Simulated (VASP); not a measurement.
# Ti3O (Fm-3m) in VASP: single point with PBE

Aim: the single point of Ti3O with PBE.

Everything below comes from runs of VASP 6.6.1. Logs are shortened: lines on timing, memory, paths and dates and some standing lists are left out, and cuts for length are marked.

## (1) The cell of the first run

Symmetry: Fm-3m, No. 225, cubic system. The conventional cell has a = 5.678 Å, b = 5.678 Å, c = 5.678 Å, α = 90.00°, β = 90.00°, γ = 90.00°. Ti (site symmetry m-3m) has 8 Ti at 2.46 Å and 6 O at 2.84 Å within 3.2 Å. Within 3.2 Å of Ti (site symmetry -43m) lie 10 Ti at 2.46 to 2.84 Å and 4 O at 2.46 Å. Within 3.2 Å of O (site symmetry m-3m) lie 14 Ti at 2.46 to 2.84 Å.

## (2) Single point, PBE, collinear spin, ferromagnetic start

INCAR

```
SYSTEM = Ti3O
ALGO = Normal ; EDIFF = 1E-6
ENCUT = 520 ; GGA = PE
ISIF = 2 ; ISMEAR = 0
ISPIN = 2 ; LASPH = .TRUE.
LCHARG = .FALSE. ; LMAXMIX = 4
LORBIT = 11 ; LREAL = .FALSE.
LWAVE = .FALSE. ; MAGMOM = 1 1 1 0
NBANDS = 33 ; NELM = 150
PREC = Accurate ; SIGMA = 0.1
```

KPOINTS

```
k-points
0
G
  6 6 6
  0 0 0
```

POSCAR

```
Ti3O
1.0
    0.0000000000      2.8392177200      2.8392177200
    2.8392177200      0.0000000000      2.8392177200
    2.8392177200      2.8392177200      0.0000000000
Ti O
3 1
Direct
    0.5000000000      0.5000000000      0.5000000000
    0.7500000000      0.7500000000      0.7500000000
    0.2500000000      0.2500000000      0.2500000000
    0.0000000000      0.0000000000      0.0000000000
```

Potentials or basis: VASP PAW PBE potentials, release 64 (Ti_sv, O).

The run is started by

```sh
$ cat potpaw_PBE.64/Ti_sv/POTCAR potpaw_PBE.64/O/POTCAR > POTCAR
$ mpirun -np 1 vasp_std > vasp.out
```

OUTCAR:

```text
SYSTEM = Ti3O
   EDIFF = 1E-6
   ENCUT = 520
   GGA = PE
   ISIF = 2
   ISMEAR = 0
   ISPIN = 2
   LASPH = .TRUE.
   LORBIT = 11
   LREAL = .FALSE.
   NELM = 150
   PREC = Accurate

 ion  position               nearest neighbor table
   1  0.500  0.500  0.500-   3 2.46   3 2.46   3 2.46   2 2.46   2 2.46   2 2.46   3 2.46   2 2.46

   2  0.750  0.750  0.750-   1 2.46   1 2.46   1 2.46   1 2.46   3 2.84   3 2.84   3 2.84   3 2.84
                             3 2.84   3 2.84
   3  0.250  0.250  0.250-   1 2.46   1 2.46   1 2.46   1 2.46   2 2.84   2 2.84   2 2.84   2 2.84
                             2 2.84   2 2.84
   4  0.000  0.000  0.000-

  LATTYP: Found a face centered cubic cell.
 ALAT       =     5.6784354400

  Lattice vectors:

 A1 = (   0.0000000000,   2.8392177200,   2.8392177200)
 A2 = (   2.8392177200,   0.0000000000,   2.8392177200)
 A3 = (   2.8392177200,   2.8392177200,   0.0000000000)

Analysis of symmetry for initial positions (statically):
=====================================================================
 Subroutine PRICEL returns:
 Original cell was already a primitive cell.

 Routine SETGRP: Setting up the symmetry group for a
 face centered cubic supercell.

 Subroutine GETGRP returns: Found 48 space group operations
 (whereof 48 operations were pure point group operations)
 out of a pool of 48 trial point group operations.

The static configuration has the point symmetry O_h .

Analysis of symmetry for dynamics (positions and initial velocities):
=====================================================================
 Subroutine PRICEL returns:
 Original cell was already a primitive cell.

 Routine SETGRP: Setting up the symmetry group for a
 face centered cubic supercell.

 Subroutine GETGRP returns: Found 48 space group operations
 (whereof 48 operations were pure point group operations)
 out of a pool of 48 trial point group operations.

The dynamic configuration has the point symmetry O_h .

Analysis of structural, dynamic, and magnetic symmetry:
=====================================================================
 Subroutine PRICEL returns:
 Original cell was already a primitive cell.

 Routine SETGRP: Setting up the symmetry group for a
 face centered cubic supercell.

 Subroutine GETGRP returns: Found 48 space group operations
 (whereof 48 operations were pure point group operations)
 out of a pool of 48 trial point group operations.

The overall configuration has the point symmetry O_h .

 Subroutine INISYM returns: Found 48 space group operations
 (whereof 48 operations are pure point group operations),
[... 120 lines left out ...]
   LEPSILON=     F    determine dielectric tensor
   LRPA    =     F    only Hartree local field effects (RPA)
 spin polarized calculation
 Gauss-broadening in eV      SIGMA  =   0.10
  energy-cutoff  :      520.00
  volume of cell :       45.77
 maximum number of plane-waves:      1258
 NGX is ok and might be reduce to    30
   NGX = 15   NGY = 15   NGZ = 15

 number of electron      42.0000010 magnetization      -0.0030793

 number of electron      42.0000010 magnetization       0.0002271

 Free energy of the ion-electron system (eV)
  ---------------------------------------------------
  ext. energy  EPLUGINS =         0.00000000
  ---------------------------------------------------
  free energy    TOTEN  =       -26.46039050 eV

  energy without entropy =      -26.43718915  energy(sigma->0) =      -26.44878983

 E-fermi :  11.0524     XC(G=0): -12.8196

 val. band max:       11.0338064575   @ k =  -0.3333   0.3333   0.0000
 cond. band min:      11.0958413106   @ k =   0.1667   0.1667   0.0000
 fundamental gap:      0.0620348531
 Fermi energy:        11.0523966567

 spin component 1

 k-point     1 :       0.0000    0.0000    0.0000
  band No.  band energies     occupation
      1     -45.2910      1.00000
      2     -44.9925      1.00000
      3     -44.0973      1.00000
      4     -21.6564      1.00000
      5     -21.6564      1.00000
      6     -21.6564      1.00000
[... 565 lines left out ...]
     32      17.0022      0.00000
     33      17.4086      0.00000
 Fermi energy:        11.0523966567

 spin component 2

 k-point     1 :       0.0000    0.0000    0.0000
  band No.  band energies     occupation
      1     -45.2910      1.00000
      2     -44.9925      1.00000
      3     -44.0972      1.00000
      4     -21.6564      1.00000
      5     -21.6564      1.00000
      6     -21.6564      1.00000
[... 565 lines left out ...]
     32      17.0022      0.00000
     33      17.4085      0.00000

------------------------ aborting loop because EDIFF is reached ----------------------------------------

  FORCE on cell =-STRESS in cart. coord.  units (eV):
  Direction    XX          YY          ZZ          XY          YZ          ZX
  --------------------------------------------------------------------------------------
  -------------------------------------------------------------------------------------
  Total        8.4634333      8.4634333      8.4634333     -0.0000000      0.0000000      0.0000000
  in kB      296.2313887    296.2313887    296.2313887     -0.0000000      0.0000000      0.0000000
  external PRESSURE =     296.2313887 kB  Pullay stress =       0.0000000 kB

 VOLUME and BASIS-vectors are now :
 -----------------------------------------------------------------------------
  energy-cutoff  :      520.00
  volume of cell :       45.77
      direct lattice vectors                 reciprocal lattice vectors
     0.000000000  2.839217720  2.839217720    -0.176104846  0.176104846  0.176104846
     2.839217720  0.000000000  2.839217720     0.176104846 -0.176104846  0.176104846
     2.839217720  2.839217720  0.000000000     0.176104846  0.176104846 -0.176104846

 POSITION                                       TOTAL-FORCE (eV/Angst)
 -----------------------------------------------------------------------------------
      2.83922      2.83922      2.83922        -0.000000     -0.000000     -0.000000
      4.25883      4.25883      4.25883        -0.000000     -0.000000     -0.000000
      1.41961      1.41961      1.41961         0.000000      0.000000      0.000000
      0.00000      0.00000      0.00000        -0.000000     -0.000000     -0.000000
 -----------------------------------------------------------------------------------
    total drift:                                0.000000     -0.000000      0.000000

  FREE ENERGIE OF THE ION-ELECTRON SYSTEM (eV)
  ---------------------------------------------------
  free  energy   TOTEN  =       -26.4603904990 eV

  energy  without entropy=      -26.4371891532  energy(sigma->0) =      -26.44878983

 total charge

# of ion       s       p       d       tot
------------------------------------------
    1        2.381   5.999   2.620  11.000
    2        2.239   6.113   2.266  10.619
    3        2.239   6.113   2.266  10.619
    4        1.616   3.232   0.000   4.848
--------------------------------------------------
tot          8.476  21.457   7.152  37.085

 magnetization (x)

# of ion       s       p       d       tot
------------------------------------------
    1        0.000   0.000   0.000   0.000
    2        0.000   0.000   0.000   0.000
    3        0.000   0.000   0.000   0.000
    4        0.000  -0.000   0.000  -0.000
--------------------------------------------------
tot          0.000   0.000   0.000   0.000
```

OSZICAR:

```text
N       E                     dE             d eps       ncg     rms          rms(c)
DAV:   1     0.547974566427E+03    0.54797E+03   -0.19851E+04  2112   0.163E+03
DAV:   2     0.375905983591E+02   -0.51038E+03   -0.48821E+03  2169   0.491E+02
DAV:   3    -0.220136730478E+02   -0.59604E+02   -0.56265E+02  3125   0.152E+02
DAV:   4    -0.276178028080E+02   -0.56041E+01   -0.53213E+01  2810   0.421E+01
DAV:   5    -0.278544920481E+02   -0.23669E+00   -0.23616E+00  2706   0.760E+00    0.203E+01
DAV:   6    -0.278004863102E+02    0.54006E-01   -0.16389E+01  2939   0.498E+01    0.128E+01
DAV:   7    -0.264557524111E+02    0.13447E+01   -0.47790E+00  2937   0.255E+01    0.742E+00
DAV:   8    -0.264099465396E+02    0.45806E-01   -0.12773E+00  2702   0.142E+01    0.479E+00
DAV:   9    -0.264329187580E+02   -0.22972E-01   -0.29713E-01  2743   0.486E+00    0.147E+00
DAV:  10    -0.264560357020E+02   -0.23117E-01   -0.82590E-02  2520   0.191E+00    0.693E-01
DAV:  11    -0.264603059307E+02   -0.42702E-02   -0.12847E-02  2737   0.799E-01    0.371E-01
DAV:  12    -0.264604890676E+02   -0.18314E-03   -0.12869E-03  2654   0.251E-01    0.158E-01
DAV:  13    -0.264603821125E+02    0.10696E-03   -0.41573E-04  2513   0.222E-01    0.345E-02
DAV:  14    -0.264603875523E+02   -0.54398E-05   -0.77486E-05  2428   0.810E-02    0.182E-02
DAV:  15    -0.264603897057E+02   -0.21534E-05   -0.56850E-06  2427   0.173E-02    0.953E-03
DAV:  16    -0.264603904990E+02   -0.79333E-06   -0.23438E-06  1891   0.123E-02
   1 F= -.26460390E+02 E0= -.26448790E+02  d E =-.232013E-01  mag=    -0.0001
```

Run time: 2.2 min. Hardware: 1 thread of AMD EPYC 7R13, shared host; peak memory 0.2 GiB.

What came out:

```
Free energy                                           : -26.4604 eV
Pressure                                              : 29.6 GPa
Band gap on the k mesh                                : zero (filled and empty bands overlap)
Net moment                                            : 0.00 μB per cell
Valence electrons inside the program's atomic spheres : Ti 11.00, 10.62; O 4.85
```
